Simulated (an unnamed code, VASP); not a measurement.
# Mo in VASP and in the unnamed code

```xyz
1
Lattice="2.8245 -0.0181 -0.0484 -1.4279 2.3175 0.0146 -0.0452 -0.0104 2.5373" Properties=species:S:1:pos:R:3 pbc="T T T"
Mo   -0.0226   -0.0052    1.2687
```

Alike in both runs: task relaxation of cell and atoms; functional PBEsol; k mesh 11 × 11 × 10; occupations fermi-dirac, width 0.05 eV; no spin polarisation.

|  | VASP | unnamed code |
| --- | --- | --- |
| version | VASP 6.6.1 | unnamed code |
| potentials or method | VASP PAW PBE potentials, release 64 (Mo_sv) | unnamed-code PAW |
| plane-wave cutoff (eV) | 600 | 420 |
| valence electrons in the cell | 14 | 14 |

|  | VASP | unnamed code | unnamed code less VASP |
| --- | --- | --- | --- |
| gap on the k mesh at the Fermi level, each at its own relaxed structure (eV) | none | none | - |
| relaxed volume (Å³/atom) | 15.35 | 15.34 | -0.013 |
| relaxed length of the cell vector where the two differ most in proportion (Å) | 2.693 | 2.697 | +0.0037 |

VASP's potentials were made for PBE, not for PBEsol. A gap of «none» marks a metal or a gap that the smearing closes.

Noted on the unnamed code's run: the plane-wave basis is chosen anew once the cell has moved, so the energies of steps on either side of that aren't comparable.

How long it took:

- unnamed code: 67 s of wall time on 2 threads of an Arm Neoverse V1, started by `dft run input.yaml --threads 2 --pin off --max-ram 5632MiB --backend cpu --events-out ev --progress --plain --runs-dir out`.

Each run was timed once on a host shared with other jobs, which can slow it. The unnamed code's time covers its whole relaxation, of 17 steps. The unnamed code was a development build. These times show the scale of the cost.
